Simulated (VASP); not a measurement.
BaO, 2 atoms in the cell. Symmetry: Fm-3m, No. 225, cubic system. The conventional cell has a = 5.500 Å, b = 5.500 Å, c = 5.500 Å, α = 90.00°, β = 90.00°, γ = 90.00°. Within 3.6 Å of Ba (site symmetry m-3m) lie 6 O at 2.75 Å. Within 3.6 Å of O (site symmetry m-3m) lie 6 Ba at 2.75 Å. 

```yaml
Program: VASP 6.6.1
Task: single point
Functional: LDA
Potentials_or_basis: VASP PAW LDA potentials, release 64 (Ba_sv, O_h)
Cutoff: 1340 eV
k_mesh: 4 × 4 × 4
Occupations: gaussian, width 0.01 eV
Spin: no spin polarisation
Dipole_correction: no
Further_INCAR_settings: ALGO = Normal; EDIFF = 1e-06; NBANDS = 15
```

Potentials or basis: VASP PAW LDA potentials, release 64 (Ba_sv, O_h).

Run with:

```console
$ cat potpaw_LDA.64/Ba_sv/POTCAR potpaw_LDA.64/O_h/POTCAR > POTCAR
$ mpirun -np 1 vasp_std > vasp.out
```

Hardware: 1 thread of AMD EPYC 7R13 Processor (Zen 3), with other jobs on the host.

Problem. How long does it take, and how much memory?

Solution. Wall time 24 s on 1 thread of AMD EPYC 7R13 Processor (Zen 3), on a shared host, peak memory 0.25 GiB. Counts: scf iterations 13, k points 8.
